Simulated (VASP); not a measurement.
# ScPd (Pm-3m) in VASP: a series of runs

Runs on ScPd. Level: LDA. Tasks: single point, relaxation of cell and atoms.

Everything below comes from runs of VASP 6.6.1. Logs are shortened: lines on timing, memory, paths and dates and some standing lists are left out, and cuts for length are marked.

### 1 The cell of the first run

It takes space group Pm-3m (No. 221, cubic). The conventional cell has a = 3.225 Å, b = 3.225 Å, c = 3.225 Å, α = 90.00°, β = 90.00°, γ = 90.00°. Within 3.7 Å of Sc (site symmetry m-3m) lie 8 Pd at 2.79 Å and 6 Sc at 3.22 Å. Within 3.7 Å of Pd (site symmetry m-3m) lie 8 Sc at 2.79 Å and 6 Pd at 3.22 Å.

### 2 Single point, LDA

INCAR reads:

```
PREC     = Accurate       # precision mode
ENCUT    = 500            # plane-wave cutoff, eV
EDIFF    = 1E-6           # SCF threshold, eV
ISMEAR   = 0              # smearing method
SIGMA    = 0.1            # smearing width, eV
LREAL    = F              # projectors in reciprocal space
LASPH    = T              # aspherical terms in the spheres
NELM     = 120            # most SCF steps
ALGO     = Normal         # electronic algorithm
ISIF     = 2              # what is computed and relaxed
LWAVE    = F              # write WAVECAR
LCHARG   = F              # write CHGCAR
NBANDS   = 18             # bands
GGA_COMPAT= F
```

KPOINTS reads:

```
regular mesh
0
Gamma
  6 6 6
```

POSCAR reads:

```
ScPd
1.0
    3.2249650489      0.0000000000      0.0000000000
    0.0000000000      3.2249650489      0.0000000000
    0.0000000000      0.0000000000      3.2249650489
Sc Pd
1 1
Direct
    0.5000000000      0.5000000000      0.5000000000
    0.0000000000      0.0000000000      0.0000000000
```

Potentials or basis: VASP PAW LDA potentials, release 64 (Sc_sv, Pd).

Run with:

```bash
$ cat potpaw_LDA.64/Sc_sv/POTCAR potpaw_LDA.64/Pd/POTCAR > POTCAR
$ mpirun -np 1 vasp_std > vasp.out
```

OUTCAR:

```text
PREC = Accurate
   ENCUT = 500
   EDIFF = 1E-6
   ISMEAR = 0
   LREAL = F
   LASPH = T
   NELM = 120
   ISIF = 2

 ion  position               nearest neighbor table
   1  0.500  0.500  0.500-   2 2.79   2 2.79   2 2.79   2 2.79   2 2.79   2 2.79   2 2.79   2 2.79

   2  0.000  0.000  0.000-   1 2.79   1 2.79   1 2.79   1 2.79   1 2.79   1 2.79   1 2.79   1 2.79

  LATTYP: Found a simple cubic cell.
 ALAT       =     3.2249650489

  Lattice vectors:

 A1 = (   3.2249650489,   0.0000000000,   0.0000000000)
 A2 = (   0.0000000000,   3.2249650489,   0.0000000000)
 A3 = (   0.0000000000,   0.0000000000,   3.2249650489)

Analysis of symmetry for initial positions (statically):
=====================================================================
 Subroutine PRICEL returns:
 Original cell was already a primitive cell.

 Routine SETGRP: Setting up the symmetry group for a
 simple cubic supercell.

 Subroutine GETGRP returns: Found 48 space group operations
 (whereof 48 operations were pure point group operations)
 out of a pool of 48 trial point group operations.

The static configuration has the point symmetry O_h .

Analysis of symmetry for dynamics (positions and initial velocities):
=====================================================================
 Subroutine PRICEL returns:
 Original cell was already a primitive cell.

 Routine SETGRP: Setting up the symmetry group for a
 simple cubic supercell.

 Subroutine GETGRP returns: Found 48 space group operations
 (whereof 48 operations were pure point group operations)
 out of a pool of 48 trial point group operations.

The dynamic configuration has the point symmetry O_h .

 Subroutine INISYM returns: Found 48 space group operations
 (whereof 48 operations are pure point group operations),
 and found     1 'primitive' translations

----------------------------------------------------------------------------------------

                                     Primitive cell

  volume of cell :      33.5409

  direct lattice vectors                    reciprocal lattice vectors
     3.224965049  0.000000000  0.000000000     0.310080880  0.000000000  0.000000000
     0.000000000  3.224965049  0.000000000     0.000000000  0.310080880  0.000000000
     0.000000000  0.000000000  3.224965049     0.000000000  0.000000000  0.310080880

  length of vectors
     3.224965049  3.224965049  3.224965049     0.310080880  0.310080880  0.310080880

  position of ions in fractional coordinates (direct lattice)
     0.500000000  0.500000000  0.500000000
     0.000000000  0.000000000  0.000000000

  ion indices of the primitive-cell ions
   primitive index   ion index
                 1           1
                 2           2

----------------------------------------------------------------------------------------

 KPOINTS: regular mesh

Automatic generation of k-mesh.
 Grid dimensions read from file:
 generate k-points for:    6    6    6

 Generating k-lattice:

  Cartesian coordinates                     Fractional coordinates (reciprocal lattice)
     0.051680147  0.000000000  0.000000000     0.166666667  0.000000000  0.000000000
     0.000000000  0.051680147  0.000000000     0.000000000  0.166666667  0.000000000
     0.000000000  0.000000000  0.051680147     0.000000000  0.000000000  0.166666667

  Length of vectors
     0.051680147  0.051680147  0.051680147

  Shift w.r.t. Gamma in fractional coordinates (k-lattice)
     0.000000000  0.000000000  0.000000000

 Subroutine IBZKPT returns following result:
 ===========================================

 Found     20 irreducible k-points:

 Following reciprocal coordinates:
            Coordinates               Weight
  0.000000  0.000000  0.000000      1.000000
  0.166667  0.000000  0.000000      6.000000
  0.333333  0.000000  0.000000      6.000000
  0.500000  0.000000  0.000000      3.000000
  0.166667  0.166667  0.000000     12.000000
  0.333333  0.166667  0.000000     24.000000
[... 12 lines left out ...]
  0.500000  0.500000  0.333333      6.000000
  0.500000  0.500000  0.500000      1.000000
   k-points           NKPTS =     20   k-points in BZ     NKDIM =     20   number of bands    NBANDS=     18
   number of dos      NEDOS =    301   number of ions     NIONS =      2
   total plane-waves  NPLWV =  13824
   dimension x,y,z NGX =    24 NGY =   24 NGZ =   24
   dimension x,y,z NGXF=    48 NGYF=   48 NGZF=   48
   ions per type =               1   1
   NGX,Y,Z   is equivalent  to a cutoff of  12.37, 12.37, 12.37 a.u.
   NGXF,Y,Z  is equivalent  to a cutoff of  24.74, 24.74, 24.74 a.u.
 SYSTEM =  unknown system
   PREC   = accura    normal or accurate (medium, high low for compatibility)
   ISTART =      0    job   : 0-new  1-cont  2-samecut
   ICHARG =      2    charge: 1-file 2-atom 10-const
   ISPIN  =      1    spin polarized calculation?
   LNONCOLLINEAR =      F non collinear calculations
   LSORBIT =      F    spin-orbit coupling
   LASPH  =      T    aspherical Exc in radial PAW
   ENCUT  =  500.0 eV  36.75 Ry    6.06 a.u.   5.88  5.88  5.88*2*pi/ulx,y,z
   NELM   =    120;   NELMIN=  2; NELMDL= -5     # of ELM steps
   EDIFF  = 0.1E-05   stopping-criterion for ELM
   LREAL  =      F    real-space projection
   EDIFFG = 0.1E-04   stopping-criterion for IOM
   NSW    =      0    number of steps for IOM
   IBRION =     -1    ionic relax: 0-MD 1-quasi-New 2-CG
   NFREE  =      0    steps in history (QN), initial steepest desc. (CG)
   ISIF   =      2    stress and relaxation
   ISYM   =      2    0-nonsym 1-usesym 2-fastsym
   POTIM  = 0.5000    time-step for ionic-motion
   TEBEG  =    0.0;   TEEND  =   0.0 temperature during run
   PSTRESS=    0.0 pullay stress
   NELECT =      21.0000    total number of electrons
   NUPDOWN=      -1.0000    fix difference up-down
   EMIN   =  10.00;   EMAX   =-10.00  energy-range for DOS
   EFERMI =   0.00;   METHOD = LEGACY
   ISMEAR =     0;   SIGMA  =   0.10  broadening in eV -4-tet -1-fermi 0-gaus
   EFERMI_NEDOS =   21; number of points for ismear=-14 and -15
   IALGO  =     38    algorithm
   IMIX   =      4    mixing-type and parameters
     AMIX     =   0.40;   BMIX     =  1.00
     AMIX_MAG =   1.60;   BMIX_MAG =  1.00
  volume/ion in A,a.u.               =      16.77       113.17
  Fermi-wavevector in a.u.,A,eV,Ry     =   1.400521  2.646601 26.687266  1.961459
  Thomas-Fermi vector in A             =   2.523473
   LORBIT       =      0    0 simple, 1 ext, 2 COOP (PROOUT), +10 PAW based schemes
   GGA     = CA    functional components
   LHFCALC =     F    Hartree Fock is set to
   AEXX    =    0.0000 exact exchange contribution
   IVDW    =     0    specifies the selected vdW correction
   LEPSILON=     F    determine dielectric tensor
   LRPA    =     F    only Hartree local field effects (RPA)
 non-spin polarized calculation
 Gauss-broadening in eV      SIGMA  =   0.10
  energy-cutoff  :      500.00
  volume of cell :       33.54
 maximum number of plane-waves:       872
 NGX is ok and might be reduce to    24

 number of electron      20.9999996 magnetization

 Free energy of the ion-electron system (eV)
  ---------------------------------------------------
  ext. energy  EPLUGINS =         0.00000000
  ---------------------------------------------------
  free energy    TOTEN  =       -15.10804159 eV

  energy without entropy =      -15.10320832  energy(sigma->0) =      -15.10562496

 E-fermi :   7.8911     XC(G=0): -12.3075

 val. band max:        7.8092693399   @ k =   0.5000   0.5000   0.1667
 cond. band min:       7.8990827457   @ k =   0.5000   0.3333   0.3333
 fundamental gap:      0.0898134057
 Fermi energy:         7.8910793295

 k-point     1 :       0.0000    0.0000    0.0000
  band No.  band energies     occupation
      1     -41.3270      2.00000
      2     -20.1872      2.00000
      3     -20.1872      2.00000
      4     -20.1872      2.00000
      5       0.8264      2.00000
      6       2.7651      2.00000
[... 10 lines left out ...]
     17      15.7297      0.00000
     18      15.7297      0.00000

 k-point     2 :       0.1667    0.0000    0.0000
  band No.  band energies     occupation
      1     -41.3201      2.00000
      2     -20.2576      2.00000
      3     -20.1833      2.00000
      4     -20.1833      2.00000
      5       1.3206      2.00000
      6       2.9299      2.00000
[... 10 lines left out ...]
     17      17.0430      0.00000
     18      17.0430      0.00000

 k-point     3 :       0.3333    0.0000    0.0000
  band No.  band energies     occupation
      1     -41.3062      2.00000
      2     -20.3959      2.00000
      3     -20.1755      2.00000
      4     -20.1755      2.00000
      5       2.5163      2.00000
      6       3.3132      2.00000
[... 10 lines left out ...]
     17      19.7598      0.00000
     18      19.7598      0.00000

 k-point     4 :       0.5000    0.0000    0.0000
  band No.  band energies     occupation
      1     -41.2993      2.00000
      2     -20.4638      2.00000
      3     -20.1716      2.00000
      4     -20.1716      2.00000
      5       3.1708      2.00000
      6       3.5444      2.00000
[... 291 lines left out ...]
      4     -20.3383      2.00000
      5       3.3663      2.00000
      6       3.7144      2.00000
[... 10 lines left out ...]
     17      15.5732      0.00000
     18      17.6906      0.00000

 k-point    19 :       0.5000    0.5000    0.3333
  band No.  band energies     occupation
      1     -41.2572      2.00000
      2     -20.4021      2.00000
      3     -20.4021      2.00000
      4     -20.3355      2.00000
      5       3.3904      2.00000
      6       3.6781      2.00000
[... 10 lines left out ...]
     17      14.5453      0.00000
     18      16.2160      0.00000

 k-point    20 :       0.5000    0.5000    0.5000
  band No.  band energies     occupation
      1     -41.2509      2.00000
      2     -20.3982      2.00000
      3     -20.3982      2.00000
      4     -20.3982      2.00000
      5       3.6099      2.00000
      6       3.6099      2.00000
[... 10 lines left out ...]
     17      16.1848      0.00000
     18      16.1848      0.00000

------------------------ aborting loop because EDIFF is reached ----------------------------------------

  FORCE on cell =-STRESS in cart. coord.  units (eV):
  Direction    XX          YY          ZZ          XY          YZ          ZX
  --------------------------------------------------------------------------------------
  -------------------------------------------------------------------------------------
  Total        0.1612014      0.1612014      0.1612014     -0.0000000      0.0000000     -0.0000000
  in kB        7.7002399      7.7002399      7.7002399     -0.0000000      0.0000000     -0.0000000
  external PRESSURE =       7.7002399 kB  Pullay stress =       0.0000000 kB

 VOLUME and BASIS-vectors are now :
 -----------------------------------------------------------------------------
  energy-cutoff  :      500.00
  volume of cell :       33.54
      direct lattice vectors                 reciprocal lattice vectors
     3.224965049  0.000000000  0.000000000     0.310080880  0.000000000  0.000000000
     0.000000000  3.224965049  0.000000000     0.000000000  0.310080880  0.000000000
     0.000000000  0.000000000  3.224965049     0.000000000  0.000000000  0.310080880

 POSITION                                       TOTAL-FORCE (eV/Angst)
 -----------------------------------------------------------------------------------
      1.61248      1.61248      1.61248         0.000000      0.000000      0.000000
      0.00000      0.00000      0.00000         0.000000      0.000000      0.000000
 -----------------------------------------------------------------------------------
    total drift:                                0.000000      0.000000     -0.000000

  FREE ENERGIE OF THE ION-ELECTRON SYSTEM (eV)
  ---------------------------------------------------
  free  energy   TOTEN  =       -15.1080415945 eV

  energy  without entropy=      -15.1032083209  energy(sigma->0) =      -15.10562496
```

Run time: 7.6 s. Hardware: 1 thread of Intel Xeon 8481C, shared host; peak memory 0.13 GiB.

What came out:

```
Free energy            : -15.1080 eV
Pressure               : 0.8 GPa
Band gap on the k mesh : zero (an odd number of electrons rules out a gap without spin polarisation)
```

Levels at points of the mesh, in eV from the Fermi level:
| k point | band 7 | band 8 | band 9 | band 10 | band 11 | band 12 | band 13 | band 14 |
| --- | --- | --- | --- | --- | --- | --- | --- | --- |
| (0.00, 0.00, 0.00) | -5.13 | -3.12 | -3.12 | -3.12 | 1.10 | 1.10 | 3.35 | 3.35 |
| (0.50, 0.00, 0.00) | -3.42 | -3.42 | -3.18 | -2.81 | -0.76 | -0.18 | 1.24 | 1.24 |
| (0.50, 0.50, 0.00) | -3.98 | -3.98 | -2.17 | -0.67 | 0.66 | 0.66 | 1.62 | 3.20 |
| (0.50, 0.50, 0.50) | -4.28 | -2.13 | -2.13 | -1.35 | -1.35 | -1.35 | 3.74 | 3.74 |

(Part 1 of 2 ends here.)

The gap in the log of VASP goes by the Fermi energy; the results here count the filled bands.